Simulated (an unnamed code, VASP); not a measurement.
## CdBiO4: VASP beside the unnamed code

```
Cd Bi O
1.0
     3.35490    0.00000    0.00000
     0.00000    3.35490    0.00000
     0.00000    0.00000    6.92159
Cd Bi O
1 1 4
Direct
  0.00000 0.00000 0.00000
  0.50000 0.50000 0.50000
  0.50000 0.50000 0.10597
  0.00000 0.00000 0.66720
  0.00000 0.00000 0.33280
  0.50000 0.50000 0.89403
```

Change from the starting cell: species swapped into the Hf4AgPd type (P4/mmm, No. 123).

Alike in both runs: functional PBE; k mesh 6 × 6 × 2; occupations gaussian, width 0.1 eV; no spin polarisation.

The unnamed code relaxed the structure, and its values are those at the end. VASP's run is a single point on that final structure, the one shown.

|  | VASP | unnamed code |
| --- | --- | --- |
| version | VASP 6.6.1 | unnamed code |
| potentials or method | VASP PAW PBE potentials, release 64 (Cd, Bi_d, O) | scalar-relativistic, plane waves, PAW |
| plane-wave cutoff (eV) | 520 | 420 |
| valence electrons in the cell | 51 | 59 |

The unnamed code gave:

```
gap on the k mesh at the Fermi level (eV) : none
pressure (GPa)                            : 0.0
rms of the force components (eV/Å)        : 0.004
```

Question: Which values does VASP return?

Answer: gap on the k mesh at the Fermi level (eV): none; pressure (GPa): 0.6; rms of the force components (eV/Å): 0.085.

A gap of «none» marks a metal or a gap that the smearing closes. With one functional, cell and mesh, what is left measures potentials, basis and numerics. VASP's potentials hold 51 valence electrons a cell and the unnamed code's 59, so a difference there can come from the potentials and not from the codes.

The k mesh is coarse, so the values compare programs but aren't converged. Neither program's run includes spin-orbit coupling.

Time and hardware:

- unnamed code: 82 s of wall time on 1 thread of an Arm Neoverse V2, started by `dft run input.yaml --threads 1 --pin off --max-ram 2560MiB --backend cpu --events-out ev --progress --plain --runs-dir out`.

Each time is that of a single run on a host shared with other jobs, which can slow it. The unnamed code's time covers its whole relaxation, of 18 steps. The unnamed code was a development build. These times show the scale of the cost.
